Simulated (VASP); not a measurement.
Wanted: the native input for a VASP 6.6.1 run.

```yaml
Task: single point
Functional: r2SCAN
Potentials_or_basis: VASP PAW PBE potentials, release 64 (Mn_pv)
Cutoff: 520 eV
k_mesh: 17 × 17 × 17
Occupations: fermi-dirac, width 0.1 eV
Spin: no spin polarisation
Dipole_correction: no
Further_INCAR_settings: ALGO = Normal; EDIFF = 1e-06; NBANDS = 12
```

Crystal: Mn.

```
CELL_PARAMETERS angstrom
0.00000 1.75863 1.75863
1.75863 0.00000 1.75863
1.75863 1.75863 0.00000
ATOMIC_POSITIONS crystal
Mn 0.00000 0.00000 0.00000
```

This cell differs from its parent crystal: volume scaled by 1.04.

The input as run:

POSCAR

```
Mn
1.0
    0.0000000000      1.7586329408      1.7586329408
    1.7586329408      0.0000000000      1.7586329408
    1.7586329408      1.7586329408      0.0000000000
Mn
1
Direct
    0.0000000000      0.0000000000      0.0000000000
```

INCAR.step1

```
PREC     = Accurate       # precision mode
ENCUT    = 520            # plane-wave cutoff, eV
ISMEAR   = -1             # smearing method
SIGMA    = 0.1            # smearing width, eV
LREAL    = F              # projectors in reciprocal space
LASPH    = T              # aspherical terms in the spheres
NELM     = 80             # most SCF steps
NBANDS   = 12             # bands
GGA      = PE             # functional
ALGO     = Normal         # electronic algorithm
EDIFF    = 1E-4           # SCF threshold, eV
LWAVE    = T              # write WAVECAR
LCHARG   = F              # write CHGCAR
```

INCAR.step2

```
PREC     = Accurate       # precision mode
ENCUT    = 520            # plane-wave cutoff, eV
EDIFF    = 1E-6           # SCF threshold, eV
ISMEAR   = -1             # smearing method
SIGMA    = 0.1            # smearing width, eV
LREAL    = F              # projectors in reciprocal space
LASPH    = T              # aspherical terms in the spheres
NELM     = 80             # most SCF steps
ALGO     = Normal         # electronic algorithm
ISIF     = 2              # what is computed and relaxed
LWAVE    = F              # write WAVECAR
LCHARG   = T              # write CHGCAR
METAGGA  = R2SCAN         # meta-GGA
LMIXTAU  = T            
LELF     = T              # ELF
LVHAR    = T            
NBANDS   = 12             # bands
ISTART   = 1
```

KPOINTS

```
regular mesh
0
Gamma
  17 17 17
```

Potentials or basis: VASP PAW PBE potentials, release 64 (Mn_pv).

Launch:

```console
$ cat potpaw_PBE.64/Mn_pv/POTCAR > POTCAR
$ cp INCAR.step1 INCAR
$ mpirun -np 1 vasp_std > vasp.out
$ cp INCAR.step2 INCAR
$ mpirun -np 1 vasp_std > vasp.out
```

It gave:

The pressure is -10.7 GPa.

Caveat: the PAW data sets were made with another functional, which shifts forces and pressure a little; the run has no spin polarisation.

Wall time 2.3 min on 1 thread of AMD EPYC 7R43 64-Core Processor (Zen 3), with other jobs on the host, peak memory 0.1 GiB.
